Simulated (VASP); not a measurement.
# Ga2O (P-3m1) in VASP: notebook

The runs below take Ga2O through vibrations by perturbation theory, with PBEsol.

All numbers are computed with VASP 6.6.1; they aren't measurements. Logs are shortened: lines on timing, memory, paths and dates and some standing lists are left out, and cuts for length are marked.

### 1 The cell of the first run

The structure is trigonal, space group P-3m1 (No. 164). The conventional cell has a = 2.931 Å, b = 2.931 Å, c = 10.944 Å, α = 90.00°, β = 90.00°, γ = 120.00°. Ga (site symmetry 3m) has 3 O at 1.93 Å and 1 Ga at 2.41 Å within 2.6 Å. Within 3.0 Å of Ga (site symmetry 3m) lie 1 O at 2.20 Å and 9 Ga at 2.83 to 2.93 Å. O (site symmetry 3m) has 4 Ga at 1.93 to 2.20 Å within 2.6 Å.

### 2 Vibrations by perturbation theory, PBEsol

Contents of INCAR:

```
PREC = Accurate
ENCUT = 600
EDIFF = 1E-8
ISMEAR = -1
SIGMA = 0.15
LREAL = F
LASPH = T
NELM = 120
ALGO = Normal
ISIF = 2
LWAVE = F
LCHARG = F
GGA = PS
IBRION = 8
NSW = 1
GGA_COMPAT = F
KPAR = 4
```

Contents of KPOINTS:

```
regular mesh
0
Gamma
  12 12 4
```

Contents of POSCAR:

```
Ga2O
1.0
    2.9305135521      0.0000000000      0.0000000000
   -1.4652567761      2.5378991823      0.0000000000
    0.0000000000      0.0000000000     10.9435922678
Ga O
4 2
Direct
    0.0000000000      0.0000000000      0.3900372497
    0.0000000000      0.0000000000      0.6099627503
    0.6666666667      0.3333333333      0.1036424274
    0.3333333333      0.6666666667      0.8963575726
    0.6666666667      0.3333333333      0.3048861929
    0.3333333333      0.6666666667      0.6951138071
```

Potentials or basis: VASP PAW PBE potentials, release 64 (Ga_d, O).

Launch:

```console
cat potpaw_PBE.64/Ga_d/POTCAR potpaw_PBE.64/O/POTCAR > POTCAR
mpirun -np 4 vasp_std > vasp.out
```

OUTCAR:

```text
PREC = Accurate
   ENCUT = 600
   EDIFF = 1E-8
   ISMEAR = -1
   LREAL = F
   LASPH = T
   NELM = 120
   ISIF = 2
   GGA = PS
   IBRION = 8
   NSW = 1

 ion  position               nearest neighbor table
   1  0.000  0.000  0.390-   5 1.93   5 1.93   5 1.93   2 2.41
   2  0.000  0.000  0.610-   6 1.93   6 1.93   6 1.93   1 2.41
   3  0.667  0.333  0.104-   5 2.20   4 2.83   4 2.83   4 2.83
   4  0.333  0.667  0.896-   6 2.20   3 2.83   3 2.83   3 2.83
   5  0.667  0.333  0.305-   1 1.93   1 1.93   1 1.93   3 2.20
   6  0.333  0.667  0.695-   2 1.93   2 1.93   2 1.93   4 2.20

  LATTYP: Found a hexagonal cell.
 ALAT       =     2.9305135521
 C/A-ratio  =     3.7343598906

  Lattice vectors:

 A1 = (   2.9305135521,   0.0000000000,   0.0000000000)
 A2 = (  -1.4652567761,   2.5378991823,   0.0000000000)
 A3 = (   0.0000000000,   0.0000000000,  10.9435922678)

Analysis of symmetry for initial positions (statically):
=====================================================================
 Subroutine PRICEL returns:
 Original cell was already a primitive cell.

 Routine SETGRP: Setting up the symmetry group for a
 hexagonal supercell.

 Subroutine GETGRP returns: Found 12 space group operations
 (whereof 12 operations were pure point group operations)
 out of a pool of 24 trial point group operations.

The static configuration has the point symmetry D_3d.

Analysis of symmetry for dynamics (positions and initial velocities):
=====================================================================
 Subroutine PRICEL returns:
 Original cell was already a primitive cell.

 Routine SETGRP: Setting up the symmetry group for a
 hexagonal supercell.

 Subroutine GETGRP returns: Found 12 space group operations
 (whereof 12 operations were pure point group operations)
 out of a pool of 24 trial point group operations.

The dynamic configuration has the point symmetry D_3d.

 Subroutine INISYM returns: Found 12 space group operations
 (whereof 12 operations are pure point group operations),
 and found     1 'primitive' translations

[... 1153 lines left out ...]

 VOLUME and BASIS-vectors are now :
 -----------------------------------------------------------------------------
  energy-cutoff  :      600.00
  volume of cell :       81.39
      direct lattice vectors                 reciprocal lattice vectors
     2.930513552  0.000000000  0.000000000     0.341237118  0.197013342  0.000000000
    -1.465256776  2.537899182  0.000000000     0.000000000  0.394026684  0.000000000
     0.000000000  0.000000000 10.943592268     0.000000000  0.000000000  0.091377673

 POSITION                                       TOTAL-FORCE (eV/Angst)
 -----------------------------------------------------------------------------------
      0.00000      0.00000      4.26841         0.000000     -0.000000      0.040817
      0.00000      0.00000      6.67518        -0.000000      0.000000     -0.040817
      1.46526      0.84597      1.13422        -0.000000      0.000000     -0.008248
     -0.00000      1.69193      9.80937         0.000000      0.000000      0.008248
      1.46526      0.84597      3.33655         0.000000      0.000000     -0.028420
     -0.00000      1.69193      7.60704        -0.000000      0.000000      0.028420
 -----------------------------------------------------------------------------------
    total drift:                                0.000000     -0.000000      0.000000

  FREE ENERGIE OF THE ION-ELECTRON SYSTEM (eV)
  ---------------------------------------------------
  free  energy   TOTEN  =       -28.9392102471 eV

  energy  without entropy=      -28.8182429433  energy(sigma->0) =      -28.87872660

[... ionic steps 2 to 15 ...]

--------------------------------------- Ionic step       16  -------------------------------------------

------------------------ aborting loop because EDIFF is reached ----------------------------------------

[... ionic steps 17 to 17 ...]

--------------------------------------- Ionic step       18  -------------------------------------------

 Free energy of the ion-electron system (eV)
  ---------------------------------------------------
  ---------------------------------------------------
  free energy    TOTEN  =        -0.39589495 eV

  energy without entropy =       -0.39591958

------------------------ aborting loop because EDIFF is reached ----------------------------------------

 INTERNAL STRAIN TENSOR  FOR ION    5  DIRECTION 3   (eV/Angst):
 -----------------------------------------------------------------------------
     9.72122 -0.00000 -0.00000
    -0.00000  9.72122  0.00000
     0.00000  0.00000  7.45618

 INTERNAL STRAIN TENSOR FOR ION    6 for displacements in x,y,z  (eV/Angst):
          X           Y           Z          XY          YZ          ZX
  --------------------------------------------------------------------------------
  x    -0.00000     0.00000     0.00000     5.55771     0.00000    -6.65890
  y     5.55771    -5.55771     0.00000     0.00000    -7.27591     0.00000
  z    -9.72122    -9.72122    -7.45618     0.00000     0.00000    -0.00000

 SECOND DERIVATIVES (NOT SYMMETRIZED)
 ------------------------------------
               1X          1Y          1Z          2X          2Y          2Z          3X          3Y          3Z          4X          4Y          4Z          5X          5Y          5Z          6X          6Y          6Z
  1X    -8.011448    0.000000    0.000000   -0.237781    0.000000   -0.000000   -0.013809    0.000000   -0.000000    0.003829   -0.000000   -0.000000    8.016383   -0.000000    0.000000    0.242826   -0.000000    0.000000
  1Y     0.000000   -8.011448   -0.000000    0.000000   -0.237781    0.000000    0.000000   -0.013809    0.000000   -0.000000    0.003829    0.000000   -0.000000    8.016383    0.000000   -0.000000    0.242826    0.000000
  1Z     0.000000    0.000000  -16.857212   -0.000000    0.000000    5.328346   -0.000000    0.000000    3.274219    0.000000   -0.000000   -0.132582    0.000000   -0.000000    7.820648    0.000000    0.000000    0.566581
  2X    -0.237781    0.000000   -0.000000   -8.011448    0.000000    0.000000    0.003829   -0.000000   -0.000000   -0.013809    0.000000   -0.000000    0.242826   -0.000000    0.000000    8.016383   -0.000000    0.000000
  2Y     0.000000   -0.237781    0.000000    0.000000   -8.011448   -0.000000   -0.000000    0.003829    0.000000    0.000000   -0.013809    0.000000   -0.000000    0.242826    0.000000   -0.000000    8.016383    0.000000
  2Z    -0.000000    0.000000    5.328346    0.000000    0.000000  -16.857212    0.000000   -0.000000   -0.132582   -0.000000    0.000000    3.274219    0.000000    0.000000    0.566581    0.000000   -0.000000    7.820648
  3X    -0.010346    0.000000    0.000000    0.007454   -0.000000   -0.000000   -0.746751    0.000000   -0.000000    0.332236   -0.000000    0.000000    0.440341   -0.000000   -0.000000   -0.022935    0.000000    0.000000
  3Y     0.000000   -0.010346   -0.000000   -0.000000    0.007454    0.000000    0.000000   -0.746751    0.000000   -0.000000    0.332236   -0.000000   -0.000000    0.440341    0.000000    0.000000   -0.022935   -0.000000
  3Z     0.000000   -0.000000    3.438457    0.000000   -0.000000    0.018517   -0.000000    0.000000   -4.506978    0.000000    0.000000    1.991422   -0.000000    0.000000   -0.771813   -0.000000    0.000000   -0.169605
  4X     0.007454   -0.000000   -0.000000   -0.010346    0.000000    0.000000    0.332236   -0.000000    0.000000   -0.746751    0.000000   -0.000000   -0.022935    0.000000    0.000000    0.440341   -0.000000   -0.000000
  4Y    -0.000000    0.007454    0.000000    0.000000   -0.010346   -0.000000   -0.000000    0.332236   -0.000000    0.000000   -0.746751    0.000000    0.000000   -0.022935   -0.000000   -0.000000    0.440341    0.000000
  4Z     0.000000   -0.000000    0.018517    0.000000   -0.000000    3.438457    0.000000    0.000000    1.991422   -0.000000    0.000000   -4.506978   -0.000000    0.000000   -0.169605   -0.000000    0.000000   -0.771813
  5X     8.010896   -0.000000   -0.000000    0.241330   -0.000000    0.000000    0.435867   -0.000000   -0.000000   -0.029047    0.000000   -0.000000   -8.409991    0.000000    0.000000   -0.249055    0.000000   -0.000000
  5Y    -0.000000    8.010896    0.000000   -0.000000    0.241330    0.000000   -0.000000    0.435867    0.000000    0.000000   -0.029047    0.000000    0.000000   -8.409991    0.000000    0.000000   -0.249055    0.000000
  5Z    -0.000000    0.000000    7.666214    0.000000   -0.000000    0.424021   -0.000000    0.000000   -0.624880    0.000000    0.000000   -0.038025   -0.000000    0.000000   -7.768883    0.000000   -0.000000    0.341554
  6X     0.241330   -0.000000    0.000000    8.010896   -0.000000   -0.000000   -0.029047    0.000000   -0.000000    0.435867   -0.000000   -0.000000   -0.249055    0.000000   -0.000000   -8.409991    0.000000    0.000000
  6Y    -0.000000    0.241330    0.000000   -0.000000    8.010896    0.000000    0.000000   -0.029047    0.000000   -0.000000    0.435867    0.000000    0.000000   -0.249055    0.000000    0.000000   -8.409991    0.000000
  6Z     0.000000   -0.000000    0.424021   -0.000000    0.000000    7.666214    0.000000    0.000000   -0.038025   -0.000000    0.000000   -0.624880    0.000000   -0.000000    0.341554   -0.000000    0.000000   -7.768883

 Eigenvectors and eigenvalues of the dynamical matrix
 ----------------------------------------------------

   1 f  =   12.654476 THz    79.510417 2PiTHz  422.107878 cm-1    52.334683 meV
             X         Y         Z           dx          dy          dz
      0.000000  0.000000  4.268409     0.117601   -0.271264    0.000000
      0.000000  0.000000  6.675184     0.117601   -0.271264   -0.000000
      1.465257  0.845966  1.134220     0.004871   -0.011236   -0.000000
     -0.000000  1.691933  9.809372     0.004871   -0.011236    0.000000
      1.465257  0.845966  3.336550    -0.255446    0.589223   -0.000000
     -0.000000  1.691933  7.607042    -0.255446    0.589223    0.000000
[... 145 lines left out ...]
  18 f/i=    0.017377 THz     0.109182 2PiTHz    0.579628 cm-1     0.071865 meV
             X         Y         Z           dx          dy          dz
      0.000000  0.000000  4.268409     0.440715   -0.185494    0.000000
      0.000000  0.000000  6.675184     0.440715   -0.185494    0.000000
      1.465257  0.845966  1.134220     0.431224   -0.181500    0.000000
     -0.000000  1.691933  9.809372     0.431224   -0.181500    0.000000
      1.465257  0.845966  3.336550     0.211117   -0.088858    0.000000
     -0.000000  1.691933  7.607042     0.211117   -0.088858    0.000000

--------------------------------------------------------------------------------------------------------

 ELASTIC MODULI CONTR FROM IONIC RELAXATION (kBar)
 Direction    XX          YY          ZZ          XY          YZ          ZX
 --------------------------------------------------------------------------------
 XX        -662.6267   -351.3706   -245.1262      0.0000    219.7528     -0.0000
 YY        -351.3706   -662.6267   -245.1262      0.0000   -219.7528      0.0000
 ZZ        -245.1262   -245.1262   -519.8619      0.0000      0.0000      0.0000
 XY           0.0000      0.0000      0.0000   -155.6280      0.0000    158.1702
 YZ         219.7528   -219.7528      0.0000      0.0000   -634.1946      0.0000
 ZX          -0.0000      0.0000      0.0000    158.1702      0.0000   -280.9410
 --------------------------------------------------------------------------------
```

It took 15 min on 4 MPI ranks of Intel Xeon 6975P-C (Granite Rapids), shared host; peak memory 1.9 GiB.

What came out:

```
Highest phonon frequency at Γ, LO-TO splitting left out : 422 cm⁻¹
```

Phonon frequencies in cm⁻¹ (negative: imaginary):
| q point | frequencies |
| --- | --- |
| (0.000, 0.000, 0.000) | -1 -1 -1 24 24 53 53 69 69 127 148 225 406 410 410 421 422 422 |

Caveat: the cell stands under pressure or tension, which shifts response properties.

[end of part 1 of 2]
